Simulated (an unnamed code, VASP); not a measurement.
## Te3WCl2 in VASP and in the unnamed code

```xyz
6
Lattice="4.8525 0.0000 0.0000 -2.4262 4.2024 0.0000 0.0000 0.0000 8.7232" Properties=species:S:1:pos:R:3 pbc="T T T"
Te    2.4262    1.4008    4.3616
Te    0.0000    0.0000    4.3616
Te    0.0000    0.0000    0.0000
W     2.4262    1.4008    0.0000
Cl    0.0000    2.8016    1.6572
Cl    0.0000    2.8016    7.0660
```

Change from the starting cell: species swapped into the Gd2CoNi3 type (P-6m2, No. 187).

Alike in both runs: task relaxation of cell and atoms; functional PBE; k mesh 12 × 12 × 6; occupations gaussian, width 0.1 eV; collinear spin.

|  | VASP | unnamed code |
| --- | --- | --- |
| version | VASP 6.6.1 | unnamed code |
| potentials or method | VASP PAW PBE potentials, release 64 (Te, W_sv, Cl) | scalar-relativistic, plane waves, PAW |
| plane-wave cutoff (eV) | 600 | 420 |
| valence electrons in the cell | 46 | 76 |

|  | VASP | unnamed code | unnamed code less VASP |
| --- | --- | --- | --- |
| gap on the k mesh at the Fermi level, each at its own relaxed structure (eV) | none | none | - |
| net moment per atom (μB) | 0.40 | 0.40 | 0.000 |
| size of the moment on the site where the two differ most (μB) | 2.14 | 2.00 | -0.140 |
| relaxed volume (Å³/atom) | 29.65 | 29.65 | 0.000 |
| relaxed length of the cell vector where the two differ most in proportion (Å) | 8.723 | 8.723 | 0.0000 |

Site moments also hang on the region over which each program counts them. A gap of «none» marks a metal or a gap that the smearing closes. VASP's potentials hold 46 valence electrons a cell and the unnamed code's 76, so a difference there can come from the potentials and not from the codes.

Neither program's run includes spin-orbit coupling. Noted on VASP's run: the relaxation stopped at its first step, so nothing moved.

Cost of the runs:

|  | VASP | unnamed code |
| --- | --- | --- |
| wall time | not given | 160 s |
| run on | 4 cores (one MPI rank each) | 1 thread |
| processor | Intel Xeon Platinum 8488C (Sapphire Rapids) | Intel Xeon 6975P-C (Granite Rapids) |
| launch command | `mpirun -np 4 vasp_std > vasp.out` | `dft run input.yaml --threads 1 --pin off --max-ram 2560MiB --backend cpu --events-out ev --progress --plain --runs-dir out` |

Each time is that of a single run on a host shared with other jobs, which can slow it. The unnamed code's time covers its whole relaxation, of 2 steps. The unnamed code was a development build.
